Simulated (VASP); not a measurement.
# RbNa3Te2 (P-3m1) in VASP: notebook

RbNa3Te2 is run at these levels: PBE; tasks: single point.

All numbers are computed with VASP 6.6.1; they aren't measurements. Logs are shortened: lines on timing, memory, paths and dates and some standing lists are left out, and cuts for length are marked.

### Step 1. The cell of the first run

Symmetry: P-3m1, No. 164, trigonal system. Conventional cell: a = 4.361 Å, b = 4.361 Å, c = 10.758 Å, α = 90.00°, β = 90.00°, γ = 120.00°. Within 4.1 Å of Rb (site symmetry -3m) lie 6 Na at 3.09 Å. Within 4.1 Å of Na (site symmetry 3m) lie 3 Te at 3.08 Å and 3 Rb at 3.09 Å. Within 4.1 Å of Na (site symmetry -3m) lie 6 Te at 3.10 Å. Within 4.1 Å of Te (site symmetry 3m) lie 6 Na at 3.08 to 3.10 Å.

The cell was generated, and may not be a known phase.

### Step 2. Single point, PBE

File INCAR:

```
SYSTEM = RbNa3Te2
PREC     = Accurate       ! precision mode
ENCUT    = 520            ! plane-wave cutoff, eV
EDIFF    = 1E-7           ! SCF threshold, eV
ISMEAR   = 0              ! smearing method
SIGMA    = 0.1            ! smearing width, eV
LREAL    = .FALSE.        ! projectors in reciprocal space
LASPH    = .TRUE.         ! aspherical terms in the spheres
NELM     = 100            ! most SCF steps
ALGO     = Normal         ! electronic algorithm
ISIF     = 2              ! what is computed and relaxed
LWAVE    = .FALSE.        ! write WAVECAR
LCHARG   = .FALSE.        ! write CHGCAR
GGA      = PE             ! functional
NBANDS   = 30             ! bands
```

File KPOINTS:

```
regular mesh
0
G
  6 6 2
  0 0 0
```

File POSCAR:

```
RbNa3Te2
1.0
    4.3610627200      0.0000000000      0.0000000000
   -2.1805313600      3.7767911000      0.0000000000
    0.0000000000      0.0000000000     10.7581472100
Rb Na Te
1 3 2
Direct
    0.0000000000      0.0000000000      0.0000000000
    0.3333333300      0.6666666700      0.1657571800
    0.6666666700      0.3333333300      0.8342428200
    0.0000000000      0.0000000000      0.5000000000
    0.3333333300      0.6666666700      0.6686666600
    0.6666666700      0.3333333300      0.3313333400
```

Potentials or basis: VASP PAW PBE potentials, release 64 (Rb_sv, Na_pv, Te).

Started as:

```console
cat potpaw_PBE.64/Rb_sv/POTCAR potpaw_PBE.64/Na_pv/POTCAR potpaw_PBE.64/Te/POTCAR > POTCAR
mpirun -np 1 vasp_std > vasp.out
```

OUTCAR:

```text
SYSTEM = RbNa3Te2
   PREC = Accurate
   ENCUT = 520
   EDIFF = 1E-7
   ISMEAR = 0
   LREAL = .FALSE.
   LASPH = .TRUE.
   NELM = 100
   ISIF = 2
   GGA = PE

 ion  position               nearest neighbor table
   1  0.000  0.000  0.000-   2 3.09   3 3.09   2 3.09   3 3.09   3 3.09   2 3.09   5 4.36   6 4.36
                             6 4.36   5 4.36   6 4.36   5 4.36
   2  0.333  0.667  0.166-   6 3.08   6 3.08   6 3.08   1 3.09   1 3.09   1 3.09
   3  0.667  0.333  0.834-   5 3.08   5 3.08   5 3.08   1 3.09   1 3.09   1 3.09
   4  0.000  0.000  0.500-   5 3.10   6 3.10   5 3.10   6 3.10   6 3.10   5 3.10
   5  0.333  0.667  0.669-   3 3.08   3 3.08   3 3.08   4 3.10   4 3.10   4 3.10   1 4.36   1 4.36
                             1 4.36
   6  0.667  0.333  0.331-   2 3.08   2 3.08   2 3.08   4 3.10   4 3.10   4 3.10   1 4.36   1 4.36
                             1 4.36

  LATTYP: Found a hexagonal cell.
 ALAT       =     4.3610627200
 C/A-ratio  =     2.4668636754

  Lattice vectors:

 A1 = (   4.3610627200,   0.0000000000,   0.0000000000)
 A2 = (  -2.1805313600,   3.7767911000,   0.0000000000)
 A3 = (   0.0000000000,   0.0000000000,  10.7581472100)

Analysis of symmetry for initial positions (statically):
=====================================================================
 Subroutine PRICEL returns:
 Original cell was already a primitive cell.

 Routine SETGRP: Setting up the symmetry group for a
 hexagonal supercell.

 Subroutine GETGRP returns: Found 12 space group operations
 (whereof 12 operations were pure point group operations)
 out of a pool of 24 trial point group operations.

The static configuration has the point symmetry D_3d.

Analysis of symmetry for dynamics (positions and initial velocities):
=====================================================================
 Subroutine PRICEL returns:
 Original cell was already a primitive cell.

 Routine SETGRP: Setting up the symmetry group for a
 hexagonal supercell.

 Subroutine GETGRP returns: Found 12 space group operations
 (whereof 12 operations were pure point group operations)
 out of a pool of 24 trial point group operations.

The dynamic configuration has the point symmetry D_3d.

 Subroutine INISYM returns: Found 12 space group operations
 (whereof 12 operations are pure point group operations),
 and found     1 'primitive' translations

----------------------------------------------------------------------------------------

                                     Primitive cell

  volume of cell :     177.1955

  direct lattice vectors                    reciprocal lattice vectors
     4.361062720  0.000000000  0.000000000     0.229301907  0.132387518  0.000000000
    -2.180531360  3.776791100  0.000000000     0.000000000  0.264775036  0.000000000
     0.000000000  0.000000000 10.758147210     0.000000000  0.000000000  0.092952809

  length of vectors
     4.361062720  4.361062717 10.758147210     0.264775036  0.264775036  0.092952809

  position of ions in fractional coordinates (direct lattice)
     0.000000000  0.000000000  0.000000000
     0.333333330  0.666666670  0.165757180
     0.666666670  0.333333330  0.834242820
     0.000000000  0.000000000  0.500000000
     0.333333330  0.666666670  0.668666660
     0.666666670  0.333333330  0.331333340

  ion indices of the primitive-cell ions
   primitive index   ion index
                 1           1
                 2           2
                 3           3
                 4           4
                 5           5
                 6           6

----------------------------------------------------------------------------------------

 KPOINTS: regular mesh

Automatic generation of k-mesh.
 Grid dimensions read from file:
 generate k-points for:    6    6    2

 Generating k-lattice:

  Cartesian coordinates                     Fractional coordinates (reciprocal lattice)
     0.038216985  0.022064586  0.000000000     0.166666667  0.000000000  0.000000000
     0.000000000  0.044129173  0.000000000     0.000000000  0.166666667  0.000000000
     0.000000000  0.000000000  0.046476404     0.000000000  0.000000000  0.500000000

  Length of vectors
     0.044129173  0.044129173  0.046476404

  Shift w.r.t. Gamma in fractional coordinates (k-lattice)
     0.000000000  0.000000000  0.000000000

 Subroutine IBZKPT returns following result:
 ===========================================

 Found     14 irreducible k-points:

 Following reciprocal coordinates:
            Coordinates               Weight
  0.000000  0.000000  0.000000      1.000000
  0.166667 -0.000000  0.000000      6.000000
  0.333333  0.000000  0.000000      6.000000
  0.500000  0.000000  0.000000      3.000000
  0.166667  0.166667  0.000000      6.000000
  0.333333  0.166667  0.000000     12.000000
  0.333333  0.333333  0.000000      2.000000
  0.000000  0.000000  0.500000      1.000000
  0.166667 -0.000000  0.500000      6.000000
  0.333333  0.000000  0.500000      6.000000
  0.500000  0.000000  0.500000      3.000000
  0.166667  0.166667  0.500000      6.000000
  0.333333  0.166667  0.500000     12.000000
  0.333333  0.333333  0.500000      2.000000
   k-points           NKPTS =     14   k-points in BZ     NKDIM =     14   number of bands    NBANDS=     30
   number of dos      NEDOS =    301   number of ions     NIONS =      6
   total plane-waves  NPLWV =  81920
   dimension x,y,z NGX =    32 NGY =   32 NGZ =   80
   dimension x,y,z NGXF=    64 NGYF=   64 NGZF=  160
   ions per type =               1   3   2
   NGX,Y,Z   is equivalent  to a cutoff of  12.20, 12.20, 12.36 a.u.
   NGXF,Y,Z  is equivalent  to a cutoff of  24.40, 24.40, 24.72 a.u.
 SYSTEM =  RbNa3Te2
   PREC   = accura    normal or accurate (medium, high low for compatibility)
   ISTART =      0    job   : 0-new  1-cont  2-samecut
   ICHARG =      2    charge: 1-file 2-atom 10-const
   ISPIN  =      1    spin polarized calculation?
   LNONCOLLINEAR =      F non collinear calculations
   LSORBIT =      F    spin-orbit coupling
   LASPH  =      T    aspherical Exc in radial PAW
   ENCUT  =  520.0 eV  38.22 Ry    6.18 a.u.   8.11  8.11 20.00*2*pi/ulx,y,z
   NELM   =    100;   NELMIN=  2; NELMDL= -5     # of ELM steps
   EDIFF  = 0.1E-06   stopping-criterion for ELM
   LREAL  =      F    real-space projection
   EDIFFG = 0.1E-05   stopping-criterion for IOM
   NSW    =      0    number of steps for IOM
   IBRION =     -1    ionic relax: 0-MD 1-quasi-New 2-CG
   NFREE  =      0    steps in history (QN), initial steepest desc. (CG)
   ISIF   =      2    stress and relaxation
   ISYM   =      2    0-nonsym 1-usesym 2-fastsym
   POTIM  = 0.5000    time-step for ionic-motion
   TEBEG  =    0.0;   TEEND  =   0.0 temperature during run
   PSTRESS=    0.0 pullay stress
   NELECT =      42.0000    total number of electrons
   NUPDOWN=      -1.0000    fix difference up-down
   EMIN   =  10.00;   EMAX   =-10.00  energy-range for DOS
   EFERMI =   0.00;   METHOD = LEGACY
   ISMEAR =     0;   SIGMA  =   0.10  broadening in eV -4-tet -1-fermi 0-gaus
   EFERMI_NEDOS =   21; number of points for ismear=-14 and -15
   IALGO  =     38    algorithm
   IMIX   =      4    mixing-type and parameters
     AMIX     =   0.40;   BMIX     =  1.00
     AMIX_MAG =   1.60;   BMIX_MAG =  1.00
  volume/ion in A,a.u.               =      29.53       199.30
  Fermi-wavevector in a.u.,A,eV,Ry     =   1.013150  1.914576 13.966007  1.026473
  Thomas-Fermi vector in A             =   2.146301
   LORBIT       =      0    0 simple, 1 ext, 2 COOP (PROOUT), +10 PAW based schemes
   GGA     = PE    functional components
   LHFCALC =     F    Hartree Fock is set to
   AEXX    =    0.0000 exact exchange contribution
   IVDW    =     0    specifies the selected vdW correction
   LEPSILON=     F    determine dielectric tensor
   LRPA    =     F    only Hartree local field effects (RPA)
 non-spin polarized calculation
 Gauss-broadening in eV      SIGMA  =   0.10
  energy-cutoff  :      520.00
  volume of cell :      177.20
 maximum number of plane-waves:      4799
   NGX = 17   NGY = 17   NGZ = 41

 number of electron      42.0000002 magnetization

 Free energy of the ion-electron system (eV)
  ---------------------------------------------------
  ext. energy  EPLUGINS =         0.00000000
  ---------------------------------------------------
  free energy    TOTEN  =       -12.56897203 eV

  energy without entropy =      -12.55219710  energy(sigma->0) =      -12.56058456

 E-fermi :   2.9095     XC(G=0):  -8.2738

 val. band max:        2.8712869326   @ k =   0.1667  -0.0000   0.5000
 cond. band min:       2.9460559227   @ k =   0.3333   0.0000   0.0000
 fundamental gap:      0.0747689901
 Fermi energy:         2.9095225716

 k-point     1 :       0.0000    0.0000    0.0000
  band No.  band energies     occupation
      1     -26.3851      2.00000
      2     -21.9566      2.00000
      3     -21.9550      2.00000
      4     -21.9378      2.00000
      5     -21.9378      2.00000
      6     -21.9376      2.00000
[... 22 lines left out ...]
     29       7.6257      0.00000
     30       8.5058      0.00000

 k-point     2 :       0.1667   -0.0000    0.0000
  band No.  band energies     occupation
      1     -26.3798      2.00000
      2     -21.9566      2.00000
      3     -21.9562      2.00000
      4     -21.9397      2.00000
      5     -21.9387      2.00000
      6     -21.9377      2.00000
[... 22 lines left out ...]
     29       8.1207      0.00000
     30       8.8840      0.00000

 k-point     3 :       0.3333    0.0000    0.0000
  band No.  band energies     occupation
      1     -26.3692      2.00000
      2     -21.9587      2.00000
      3     -21.9561      2.00000
      4     -21.9433      2.00000
      5     -21.9400      2.00000
      6     -21.9388      2.00000
[... 352 lines left out ...]
     29       8.2956      0.00000
     30       8.8565      0.00000

 k-point    14 :       0.3333    0.3333    0.5000
  band No.  band energies     occupation
      1     -26.3612      2.00000
      2     -21.9582      2.00000
      3     -21.9582      2.00000
      4     -21.9429      2.00000
      5     -21.9429      2.00000
      6     -21.9423      2.00000
[... 22 lines left out ...]
     29       8.4447      0.00000
     30       8.4447      0.00000

------------------------ aborting loop because EDIFF is reached ----------------------------------------

  FORCE on cell =-STRESS in cart. coord.  units (eV):
  Direction    XX          YY          ZZ          XY          YZ          ZX
  --------------------------------------------------------------------------------------
  -------------------------------------------------------------------------------------
  Total        6.6880931      6.6880931     -0.9103260      0.0000000      0.0000000      0.0000000
  in kB       60.4728053     60.4728052     -8.2310404      0.0000000      0.0000000      0.0000000
  external PRESSURE =      37.5715234 kB  Pullay stress =       0.0000000 kB

 VOLUME and BASIS-vectors are now :
 -----------------------------------------------------------------------------
  energy-cutoff  :      520.00
  volume of cell :      177.20
      direct lattice vectors                 reciprocal lattice vectors
     4.361062720  0.000000000  0.000000000     0.229301907  0.132387518  0.000000000
    -2.180531360  3.776791100  0.000000000     0.000000000  0.264775036  0.000000000
     0.000000000  0.000000000 10.758147210     0.000000000  0.000000000  0.092952809

 POSITION                                       TOTAL-FORCE (eV/Angst)
 -----------------------------------------------------------------------------------
      0.00000      0.00000      0.00000         0.000000      0.000000      0.000000
     -0.00000      2.51786      1.78324         0.000000      0.000000      1.490383
      2.18053      1.25893      8.97491        -0.000000     -0.000000     -1.490383
      0.00000      0.00000      5.37907         0.000000      0.000000      0.000000
     -0.00000      2.51786      7.19361        -0.000000      0.000000      1.193489
      2.18053      1.25893      3.56453        -0.000000      0.000000     -1.193489
 -----------------------------------------------------------------------------------
    total drift:                                0.000000      0.000000     -0.000000

  FREE ENERGIE OF THE ION-ELECTRON SYSTEM (eV)
  ---------------------------------------------------
  free  energy   TOTEN  =       -12.5689720251 eV

  energy  without entropy=      -12.5521971035  energy(sigma->0) =      -12.56058456
```

Wall time 2.2 min (1 thread of Intel Xeon 8259CL, shared host); peak memory 0.3 GiB.

Results:

```yaml
Free_energy: -12.5690 eV
Pressure: 3.8 GPa
Largest_force: 1.490 eV/Å
Band_gap_on_the_k_mesh: zero (bands 21 and 22 overlap by 0.39 eV)
```

Forces on the atoms (eV/Å):
```
Rb   0.000  0.000  0.000
Na   0.000  0.000  1.490
Na   0.000  0.000 -1.490
Na   0.000  0.000  0.000
Te   0.000  0.000  1.193
Te   0.000  0.000 -1.193
```

Stress tensor (GPa, compression positive):
```
 6.05  0.00  0.00
 0.00  6.05  0.00
 0.00  0.00 -0.82
```

Levels at points of the mesh, in eV from the Fermi level:
```csv
k point,band 19,band 20,band 21,band 22,band 23,band 24
"(0.00, 0.00, 0.00)",0.07,0.07,0.31,0.31,2.90,2.90
"(0.50, 0.00, 0.00)",-1.49,-0.63,-0.34,0.31,1.63,2.04
"(0.00, 0.00, 0.50)",0.09,0.09,0.28,0.28,2.67,2.90
"(0.50, 0.00, 0.50)",-1.21,-0.66,-0.31,0.12,1.46,2.40
```

Caveat: the stress differs along the axes, from -1 to 6 GPa; semilocal functionals underestimate gaps, and a narrow one can read as zero; spin-orbit coupling is left out, which moves the levels of the heavy elements; forces of over 1 eV/Å act on the atoms, so gaps and moduli don't describe the material at rest.

(Continued in part 2 of 2.)

The gap in the log of VASP goes by the Fermi energy; the results here count the filled bands.